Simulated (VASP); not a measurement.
TiTe3Mo: relaxation of cell and atoms with PBE

TiTe3Mo:

```
Ti Te Mo
1.0
     2.45739   -2.82400    0.00000
     2.45739    2.82400    0.00000
     0.00000    0.00000    9.81979
Ti Te Mo
1 3 1
Direct
  0.00000 0.00000 0.50000
  0.50000 0.50000 0.73544
  0.50000 0.50000 0.26456
  0.50000 0.50000 0.00000
  0.00000 0.00000 0.00000
```

The cell was generated, and may not be a known phase.

```
Program                : VASP 6.6.1
Task                   : relaxation of cell and atoms
Functional             : PBE
Potentials or basis    : VASP PAW PBE potentials, release 64 (Ti_sv, Te, Mo_sv)
Cutoff                 : 600 eV
k mesh                 : 6 × 6 × 2
Occupations            : gaussian, width 0.1 eV
Spin                   : no spin polarisation
Dipole correction      : no
Further INCAR settings : ALGO = Normal; EDIFF = 1e-06; IBRION = 2; EDIFFG = -0.04; NSW = 90; ISIF = 3
```

| Quantity | Value |
| --- | --- |
| Relaxed volume | 27.21 Å³/atom |
| Relaxed cell | a = 3.698 Å, b = 3.698 Å, c = 9.951 Å, α = 90.00°, β = 90.00°, γ = 90.01° |
| Space group after relaxing (to 0.1 Å) | P4/mmm (No. 123) |
| Energy gained by relaxing | 870.8 meV/atom |
| Ionic steps | 19 |
| Pressure after relaxing | -0.1 GPa |
| Largest force after relaxing | 0.005 eV/Å |
| Band gap on the k mesh | zero (bands 22 and 23 overlap by 1.18 eV) |

Forces on the atoms (eV/Å):
```
Ti   0.000  0.000  0.000
Te   0.000  0.000 -0.005
Te   0.000  0.000  0.005
Te   0.000  0.000  0.000
Mo   0.000  0.000  0.000
```

Stress tensor (GPa, compression positive):
```
-0.14  0.00  0.00
 0.00 -0.15  0.00
 0.00  0.00  0.01
```

The path:
```tsv
step	energy change (eV)	largest force (eV/Å)	pressure (GPa)	volume (Å³)
1	0.0000	5.3205	5.92	136.29
2	-1.9905	2.1542	-6.30	156.12
3	-1.9997	2.1310	-6.44	156.80
4	-3.1346	2.0364	0.87	135.93
5	-3.1755	1.8461	4.39	130.57
6	-3.8249	1.0162	5.63	126.80
7	-3.8521	1.6709	9.89	121.18
8	-4.0353	0.4169	6.76	124.50
9	-4.0621	0.1715	7.68	123.16
10	-4.3145	0.0107	-1.74	136.63
11	-4.3432	0.0293	0.24	133.03
12	-4.3431	0.0272	0.14	133.23
13	-4.3475	0.0195	0.09	133.63
14	-4.3499	0.1045	0.07	134.39
15	-4.3501	0.0901	0.07	134.25
16	-4.3516	0.0874	0.06	134.59
17	-4.3527	0.0836	0.05	135.17
18	-4.3538	0.0470	-0.02	135.59
19	-4.3541	0.0054	-0.09	136.05
```

Final structure:
```
Ti Te Mo
1.0
     2.61439   -2.61469    0.00000
     2.61439    2.61469    0.00000
     0.00000    0.00000    9.95141
Ti Te Mo
1 3 1
Direct
  0.00000 0.00000 0.50000
  0.50000 0.50000 0.65387
  0.50000 0.50000 0.34613
  0.50000 0.50000 0.00000
  0.00000 0.00000 0.00000
```

Levels at points of the mesh, in eV from the Fermi level:
| k point | band 20 | band 21 | band 22 | band 23 | band 24 | band 25 |
| --- | --- | --- | --- | --- | --- | --- |
| (0.00, 0.00, 0.00) | -1.00 | -0.89 | -0.89 | -0.18 | -0.07 | -0.07 |
| (0.50, 0.00, 0.00) | -0.39 | 0.05 | 0.08 | 0.45 | 0.48 | 0.81 |
| (0.50, 0.50, 0.00) | -1.24 | -1.24 | -0.28 | 0.38 | 0.57 | 1.37 |
| (0.00, 0.00, 0.50) | -1.03 | -1.00 | -1.00 | -1.00 | -0.04 | -0.04 |
| (0.50, 0.00, 0.50) | -0.46 | -0.05 | 0.06 | 0.34 | 0.48 | 0.82 |
| (0.50, 0.50, 0.50) | -1.26 | -0.93 | 0.03 | 0.03 | 0.46 | 0.57 |

Run time: 14 min on 1 thread of AMD EPYC 9R45 96-Core Processor (Zen 5), with other jobs on the host, peak memory 0.33 GiB.

Caveat: spin-orbit coupling is left out, which moves the levels of the heavy elements.
